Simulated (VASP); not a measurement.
# BN (P6_3/mmc) in VASP: a series of runs, part 2 of 2

VASP 6.6.1.

### 4 Single point, PBE (strain -0.025 along x and y, -0.050 along z)

File INCAR:

```
SYSTEM = BN
  PREC = Accurate
  ENCUT = 600
  EDIFF = 1E-6
  ISMEAR = 0
  SIGMA = 0.05
  LREAL = .FALSE.
  LASPH = .TRUE.
  NELM = 120
  ALGO = Normal
  ISIF = 2
  LWAVE = .FALSE.
  LCHARG = .FALSE.
  GGA = PE
  NBANDS = 16
  GGA_COMPAT = .FALSE.
```

File KPOINTS:

```
Automatic mesh
0
G
  12 12 4
  0 0 0
```

File POSCAR:

```
BN
1.0
    2.4413919117      0.0000000000      0.0000000000
   -1.2206959559      2.1143074161      0.0000000000
    0.0000000000      0.0000000000      6.3281400000
B N
2 2
Direct
    0.3333333333      0.6666666667      0.2500000000
    0.6666666667      0.3333333333      0.7500000000
    0.3333333333      0.6666666667      0.7500000000
    0.6666666667      0.3333333333      0.2500000000
```

Potentials or basis: VASP PAW PBE potentials, release 64 (B, N).

On the command line:

```bash
$ cat potpaw_PBE.64/B/POTCAR potpaw_PBE.64/N/POTCAR > POTCAR
$ mpirun -np 1 vasp_std > vasp.out
```

OUTCAR:

```text
SYSTEM = BN
   PREC = Accurate
   ENCUT = 600
   EDIFF = 1E-6
   ISMEAR = 0
   LREAL = .FALSE.
   LASPH = .TRUE.
   NELM = 120
   ISIF = 2
   GGA = PE

 ion  position               nearest neighbor table
   1  0.333  0.667  0.250-   4 1.41   4 1.41   4 1.41
   2  0.667  0.333  0.750-   3 1.41   3 1.41   3 1.41
   3  0.333  0.667  0.750-   2 1.41   2 1.41   2 1.41
   4  0.667  0.333  0.250-   1 1.41   1 1.41   1 1.41

  LATTYP: Found a hexagonal cell.
 ALAT       =     2.4413919117
 C/A-ratio  =     2.5920213669

  Lattice vectors:

 A1 = (   2.4413919117,   0.0000000000,   0.0000000000)
 A2 = (  -1.2206959559,   2.1143074161,   0.0000000000)
 A3 = (   0.0000000000,   0.0000000000,   6.3281400000)

Analysis of symmetry for initial positions (statically):
=====================================================================
 Subroutine PRICEL returns:
 Original cell was already a primitive cell.

 Routine SETGRP: Setting up the symmetry group for a
 hexagonal supercell.

 Subroutine GETGRP returns: Found 24 space group operations
 (whereof 12 operations were pure point group operations)
 out of a pool of 24 trial point group operations.

The static configuration has the point symmetry D_3d.
 The point group associated with its full space group is D_6h.

Analysis of symmetry for dynamics (positions and initial velocities):
=====================================================================
 Subroutine PRICEL returns:
 Original cell was already a primitive cell.

 Routine SETGRP: Setting up the symmetry group for a
 hexagonal supercell.

 Subroutine GETGRP returns: Found 24 space group operations
 (whereof 12 operations were pure point group operations)
 out of a pool of 24 trial point group operations.

The dynamic configuration has the point symmetry D_3d.
 The point group associated with its full space group is D_6h.

 Subroutine INISYM returns: Found 24 space group operations
 (whereof 12 operations are pure point group operations),
 and found     1 'primitive' translations

----------------------------------------------------------------------------------------

                                     Primitive cell

  volume of cell :      32.6649

  direct lattice vectors                    reciprocal lattice vectors
     2.441391912  0.000000000  0.000000000     0.409602406  0.236484059  0.000000000
    -1.220695956  2.114307416  0.000000000     0.000000000  0.472968118  0.000000000
     0.000000000  0.000000000  6.328140000     0.000000000  0.000000000  0.158024317

  length of vectors
     2.441391912  2.441391912  6.328140000     0.472968118  0.472968118  0.158024317

  position of ions in fractional coordinates (direct lattice)
     0.333333333  0.666666667  0.250000000
     0.666666667  0.333333333  0.750000000
     0.333333333  0.666666667  0.750000000
     0.666666667  0.333333333  0.250000000

  ion indices of the primitive-cell ions
   primitive index   ion index
                 1           1
                 2           2
                 3           3
                 4           4

----------------------------------------------------------------------------------------

 KPOINTS: Automatic mesh

Automatic generation of k-mesh.
 Grid dimensions read from file:
 generate k-points for:   12   12    4

 Generating k-lattice:

  Cartesian coordinates                     Fractional coordinates (reciprocal lattice)
     0.034133534  0.019707005  0.000000000     0.083333333  0.000000000  0.000000000
     0.000000000  0.039414010  0.000000000     0.000000000  0.083333333  0.000000000
     0.000000000  0.000000000  0.039506079     0.000000000  0.000000000  0.250000000

  Length of vectors
     0.039414010  0.039414010  0.039506079

  Shift w.r.t. Gamma in fractional coordinates (k-lattice)
     0.000000000  0.000000000  0.000000000

 Subroutine IBZKPT returns following result:
 ===========================================

 Found     57 irreducible k-points:

 Following reciprocal coordinates:
            Coordinates               Weight
  0.000000  0.000000  0.000000      1.000000
  0.083333 -0.000000  0.000000      6.000000
  0.166667  0.000000  0.000000      6.000000
  0.250000  0.000000  0.000000      6.000000
  0.333333  0.000000  0.000000      6.000000
  0.416667  0.000000  0.000000      6.000000
[... 16 lines left out ...]
  0.250000  0.000000  0.250000     12.000000
  0.333333  0.000000  0.250000     12.000000
 [... further k-points ...]
   k-points           NKPTS =     57   k-points in BZ     NKDIM =     57   number of bands    NBANDS=     16
   number of dos      NEDOS =    301   number of ions     NIONS =      4
   total plane-waves  NPLWV =  21600
   dimension x,y,z NGX =    20 NGY =   20 NGZ =   54
   dimension x,y,z NGXF=    40 NGYF=   40 NGZF=  108
   ions per type =               2   2
   NGX,Y,Z   is equivalent  to a cutoff of  13.62, 13.62, 14.19 a.u.
   NGXF,Y,Z  is equivalent  to a cutoff of  27.24, 27.24, 28.37 a.u.
 SYSTEM =  BN
   PREC   = accura    normal or accurate (medium, high low for compatibility)
   ISTART =      0    job   : 0-new  1-cont  2-samecut
   ICHARG =      2    charge: 1-file 2-atom 10-const
   ISPIN  =      1    spin polarized calculation?
   LNONCOLLINEAR =      F non collinear calculations
   LSORBIT =      F    spin-orbit coupling
   LASPH  =      T    aspherical Exc in radial PAW
   ENCUT  =  600.0 eV  44.10 Ry    6.64 a.u.   4.88  4.88 12.64*2*pi/ulx,y,z
   NELM   =    120;   NELMIN=  2; NELMDL= -5     # of ELM steps
   EDIFF  = 0.1E-05   stopping-criterion for ELM
   LREAL  =      F    real-space projection
   EDIFFG = 0.1E-04   stopping-criterion for IOM
   NSW    =      0    number of steps for IOM
   IBRION =     -1    ionic relax: 0-MD 1-quasi-New 2-CG
   NFREE  =      0    steps in history (QN), initial steepest desc. (CG)
   ISIF   =      2    stress and relaxation
   ISYM   =      2    0-nonsym 1-usesym 2-fastsym
   POTIM  = 0.5000    time-step for ionic-motion
   TEBEG  =    0.0;   TEEND  =   0.0 temperature during run
   PSTRESS=    0.0 pullay stress
   NELECT =      16.0000    total number of electrons
   NUPDOWN=      -1.0000    fix difference up-down
   EMIN   =  10.00;   EMAX   =-10.00  energy-range for DOS
   EFERMI =   0.00;   METHOD = LEGACY
   ISMEAR =     0;   SIGMA  =   0.05  broadening in eV -4-tet -1-fermi 0-gaus
   EFERMI_NEDOS =   21; number of points for ismear=-14 and -15
   IALGO  =     38    algorithm
   IMIX   =      4    mixing-type and parameters
     AMIX     =   0.40;   BMIX     =  1.00
     AMIX_MAG =   1.60;   BMIX_MAG =  1.00
  volume/ion in A,a.u.               =       8.17        55.11
  Fermi-wavevector in a.u.,A,eV,Ry     =   1.290489  2.438670 22.658618  1.665361
  Thomas-Fermi vector in A             =   2.422317
   LORBIT       =      0    0 simple, 1 ext, 2 COOP (PROOUT), +10 PAW based schemes
   GGA     = PE    functional components
   LHFCALC =     F    Hartree Fock is set to
   AEXX    =    0.0000 exact exchange contribution
   IVDW    =     0    specifies the selected vdW correction
   LEPSILON=     F    determine dielectric tensor
   LRPA    =     F    only Hartree local field effects (RPA)
 non-spin polarized calculation
 Gauss-broadening in eV      SIGMA  =   0.05
  energy-cutoff  :      600.00
  volume of cell :       32.66
 maximum number of plane-waves:      1122
 NGX is ok and might be reduce to    20

 number of electron      16.0000000 magnetization

 Free energy of the ion-electron system (eV)
  ---------------------------------------------------
  ext. energy  EPLUGINS =         0.00000000
  ---------------------------------------------------
  free energy    TOTEN  =       -34.90944018 eV

  energy without entropy =      -34.90944018  energy(sigma->0) =      -34.90944018

 E-fermi :   3.3043     XC(G=0): -10.5517

 val. band max:        3.0422912343   @ k =   0.3333   0.2500   0.0000
 cond. band min:       7.3397268901   @ k =   0.5000   0.0000   0.0000
 fundamental gap:      4.2974356558
 Fermi energy:         3.3042774718

 k-point     1 :       0.0000    0.0000    0.0000
  band No.  band energies     occupation
      1     -15.3015      2.00000
      2     -14.8902      2.00000
      3      -3.8123      2.00000
      4      -1.2033      2.00000
      5       1.7780      2.00000
      6       1.7780      2.00000
[... 8 lines left out ...]
     15      16.8154      0.00000
     16      17.0068      0.00000
[... 420 lines left out ...]
  band No.  band energies     occupation
      1     -13.1341      2.00000
      2     -12.9233      2.00000
      3      -4.0453      2.00000
      4      -3.9605      2.00000
      5      -0.6438      2.00000
      6      -0.5834      2.00000
[... 8 lines left out ...]
     15      20.8750      0.00000
     16      22.7818      0.00000

 [... further k-points ...]
[... 5 lines left out ...]
  --------------------------------------------------------------------------------------
  -------------------------------------------------------------------------------------
  Total        7.3751182      7.3751182      1.0377587     -0.0000000      0.0000000      0.0000000
  in kB      361.7411013    361.7411013     50.9008734     -0.0000000      0.0000000      0.0000000
  external PRESSURE =     258.1276920 kB  Pullay stress =       0.0000000 kB

 VOLUME and BASIS-vectors are now :
 -----------------------------------------------------------------------------
  energy-cutoff  :      600.00
  volume of cell :       32.66
      direct lattice vectors                 reciprocal lattice vectors
     2.441391912  0.000000000  0.000000000     0.409602406  0.236484059  0.000000000
    -1.220695956  2.114307416  0.000000000     0.000000000  0.472968118  0.000000000
     0.000000000  0.000000000  6.328140000     0.000000000  0.000000000  0.158024317

 POSITION                                       TOTAL-FORCE (eV/Angst)
 -----------------------------------------------------------------------------------
     -0.00000      1.40954      1.58204        -0.000000      0.000000      0.000000
      1.22070      0.70477      4.74611        -0.000000      0.000000      0.000000
     -0.00000      1.40954      4.74611        -0.000000      0.000000      0.000000
      1.22070      0.70477      1.58204         0.000000      0.000000      0.000000
 -----------------------------------------------------------------------------------
    total drift:                                0.000000     -0.000000      0.000000

  FREE ENERGIE OF THE ION-ELECTRON SYSTEM (eV)
  ---------------------------------------------------
  free  energy   TOTEN  =       -34.9094401773 eV

  energy  without entropy=      -34.9094401773  energy(sigma->0) =      -34.90944018
```

Wall time 25 s (1 thread of Intel Xeon (Emerald Rapids), shared host); peak memory 0.17 GiB.

Results:

```
Free energy            : -34.9094 eV
Pressure               : 25.8 GPa
Band gap on the k mesh : 4.30 eV (least direct gap 4.72 eV)
```

Levels at points of the mesh, in eV from the valence-band top:
```
           k point  band 4  band 5  band 6  band 7  band 8  band 9  band 10  band 11  band 12  band 13
(0.00, 0.00, 0.00)   -4.25   -1.26   -1.26   -1.21   -1.21    5.56    11.18    12.14    12.14    12.31
(0.50, 0.00, 0.00)   -9.16   -4.29   -4.20   -1.69   -0.43    4.30     6.01    10.25    10.72    13.22
(0.00, 0.00, 0.50)   -5.71   -1.24   -1.24   -1.24   -1.24    8.30     8.30    12.23    12.23    12.23
(0.50, 0.00, 0.50)   -9.21   -4.25   -4.25   -1.03   -1.03    4.84     4.84    10.73    10.73    14.26
```

Caveat: the cell differs from its parent crystal (strain -0.025 along x and y, -0.050 along z); the stress differs along the axes, from 5 to 36 GPa; this functional lacks dispersion, which binds layers or chains, so the pressure and a relaxed spacing across them are unreliable. A k mesh can miss the band edges.

### 5 Overview

| cell | gap on the mesh (eV) | pressure (GPa) |
| --- | --- | --- |
| a = 2.567, b = 2.567, c = 6.828 Å, angles 90.0, 90.0, 120.0°, 4 atoms | 4.19 | -12.9 |
| a = 2.567, b = 2.567, c = 6.495 Å, angles 90.0, 90.0, 120.0°, 4 atoms | 4.09 | -13.0 |
| a = 2.441, b = 2.441, c = 6.328 Å, angles 90.0, 90.0, 120.0°, 4 atoms | 4.30 | 25.8 |

Alike in all rows: task single point; level PBE; potentials or basis VASP PAW PBE potentials, release 64 (B, N); no spin polarisation; k mesh 12 × 12 × 4; cutoff (eV) 600; smearing gaussian 0.05 eV.

Caveats: this functional lacks dispersion, which binds layers or chains, so the pressure and a relaxed spacing across them are unreliable; the stress differs along the axes, from -20 to 2 GPa (at least some runs); the stress differs along the axes, from -21 to 3 GPa (at least some runs); the stress differs along the axes, from 5 to 36 GPa (at least some runs).

Total energies depend on the potentials used, so only differences within one code and one set of settings carry meaning.
